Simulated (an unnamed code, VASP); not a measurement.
Ti: VASP beside the unnamed code

```
Ti
1.0
     2.90162    0.00000    0.00000
    -1.45081    2.51287    0.00000
     0.00000    0.00000   25.18160
Ti
5
Cartesian
  0.0000 0.0000 8.1075
  0.0000 1.6752 10.2450
  0.0000 0.0000 12.5904
  0.0000 1.6752 14.9362
  0.0000 0.0000 17.0748
```

Alike in both runs: functional PBEsol; k mesh 13 × 13 × 1; occupations fermi-dirac, width 0.08 eV; no spin polarisation.

The unnamed code relaxed the structure, and its values are those at the end. VASP's run is a single point on that final structure, the one shown.

|  | VASP | unnamed code |
| --- | --- | --- |
| version | VASP 6.6.1 | unnamed code |
| potentials or method | VASP PAW PBE potentials, release 64 (Ti_sv), cutoff 520 eV | all-electron LAPW, scalar-relativistic |

The unnamed code gave:

```
rms of the force components (eV/Å) : 0.002
```

Question: Estimate VASP's values.

Answer: rms of the force components (eV/Å): 0.005.

VASP's potentials were made for PBE, not for PBEsol. The unnamed code ran all-electron here, and VASP with PAW potentials.

Cost of the runs:

|  | VASP | unnamed code |
| --- | --- | --- |
| wall time | not given | 86 s |
| run on | 1 core | 2 threads |
| processor | Intel Xeon Platinum 8259CL (Skylake/Cascade Lake) | Arm Neoverse V1 |
| launch command | `mpirun -np 1 vasp_std > vasp.out` | `dft run input.yaml --threads 2 --pin off --max-ram 4096MiB --backend cpu --events-out ev --progress --plain --runs-dir out` |

Each run was timed once on a host shared with other jobs, which can slow it. The unnamed code's time covers its whole relaxation, of 2 steps. The unnamed code was a development build. These times show the scale of the cost.
